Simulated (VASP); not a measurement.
Input of a VASP 6.6.1 run:

The input INCAR:

```
ALGO = Normal
EDIFF = 1E-6
ENCUT = 600
GGA = PE
GGA_COMPAT = False
ISIF = 2
ISMEAR = 0
LASPH = True
LCHARG = True
LELF = True
LREAL = False
LVHAR = True
LWAVE = False
NBANDS = 61
NELM = 120
PREC = Accurate
SIGMA = 0.1
```

File KPOINTS:

```
k-points
0
Gamma
  4 2 2
```

POSCAR

```
ZnSn2N2
1.0
   -2.9630416491      1.7123309737     -0.0350897078
    2.9870548336      5.1778897273      0.0360851965
   -0.8348953513      1.7167759894     -9.5314238254
Zn Sn N
2 4 4
Direct
    0.9994900928      0.0000598093      1.0003659874
    0.5008395660      0.5001746741     -0.0003544694
    0.3454057541      0.1172726312      0.3061499555
    0.8452150450      0.6167486552      0.3058967482
    0.1551809336      0.3826537766      0.6937384886
    0.6538537380      0.8832262729      0.6942156346
    0.4006908477      0.4686083171      0.1926706172
    0.9011690620      0.9685511882      0.1933083539
    0.0981328525      0.0313185727      0.8074235756
    0.6000221083      0.5313861027      0.8065851083
```

Potentials or basis: VASP PAW PBE potentials, release 64 (Zn, Sn_d, N).

Launch:

```sh
$ cat potpaw_PBE.64/Zn/POTCAR potpaw_PBE.64/Sn_d/POTCAR potpaw_PBE.64/N/POTCAR > POTCAR
$ mpirun -np 1 vasp_std > vasp.out
```

(1) Estimate the band gap on the k mesh.

(2) What does it give for the pressure?

(3) Predict the largest force.

## Answers

(1) 0.70 eV.

(2) 0.3 GPa.

(3) 0.106 eV/Å.

Caveat: the k points lie up to 0.53 Å⁻¹ apart; semilocal functionals underestimate gaps, and a narrow one can read as zero; spin-orbit coupling is left out, which moves the levels of the heavy elements.

The PBE single point behind this (10 atoms in its input) needed 4 min of wall time on one MPI rank of Intel Xeon 8259CL. The host was shared, so the time is rough.
